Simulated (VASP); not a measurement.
The system is MgBe3S4.

```
Be S Mg
1.0
     4.67827    0.00000    0.00000
     0.00000    4.67827    0.00000
     0.00000    0.00000    4.67827
Be S Mg
3 4 1
Direct
  0.50000 0.00000 0.00000
  0.00000 0.50000 0.00000
  0.00000 0.00000 0.50000
  0.75000 0.25000 0.25000
  0.25000 0.75000 0.25000
  0.25000 0.25000 0.75000
  0.75000 0.75000 0.75000
  0.50000 0.50000 0.50000
```

```yaml
Program: VASP 6.6.1
Task: relaxation of cell and atoms
Functional: PBE
Potentials_or_basis: VASP PAW PBE potentials, release 64 (Be, S, Mg)
Cutoff: 600 eV
k_mesh: 6 × 6 × 6
Occupations: fermi-dirac, width 0.02 eV
Spin: no spin polarisation
```

At the start: pressure 38.9 GPa; volume 12.80 Å³/atom.

Q: How do energy, volume and symmetry change on relaxing?

A: Over 6 steps the energy falls by 515.6 meV/atom and the volume is 16.50 Å³/atom (+28.9 %); space group P-43m (No. 215, to 0.1 Å) before and after.

The path:
```csv
step,energy change (eV),largest force (eV/Å),pressure (GPa),volume (Å³)
1,0.0000,5.1312,38.87,102.39
2,-2.9756,1.3227,-9.51,155.65
3,-4.1218,0.1590,0.07,131.81
4,-4.1223,0.1089,0.48,131.18
5,-4.1249,0.0206,0.10,131.82
6,-4.1250,0.0025,0.01,131.99
```

Final structure:
```
Be S Mg
1.0
     5.09153    0.00000    0.00000
     0.00000    5.09153    0.00000
     0.00000    0.00000    5.09153
Be S Mg
3 4 1
Direct
  0.50000 0.00000 0.00000
  0.00000 0.50000 0.00000
  0.00000 0.00000 0.50000
  0.76841 0.23159 0.23159
  0.23159 0.76841 0.23159
  0.23159 0.23159 0.76841
  0.76841 0.76841 0.76841
  0.50000 0.50000 0.50000
```

Caveat: the volume moved by over 15 % at a fixed basis, so the end points are rough.

Cost: the PBE cell relaxation behind this (8 atoms in its input) took 1.8 min of wall time on one MPI rank of Intel Xeon 6975P-C (Granite Rapids). The command was `mpirun -np 1 vasp_std > vasp.out`. The host was shared with other jobs, which can slow a run.
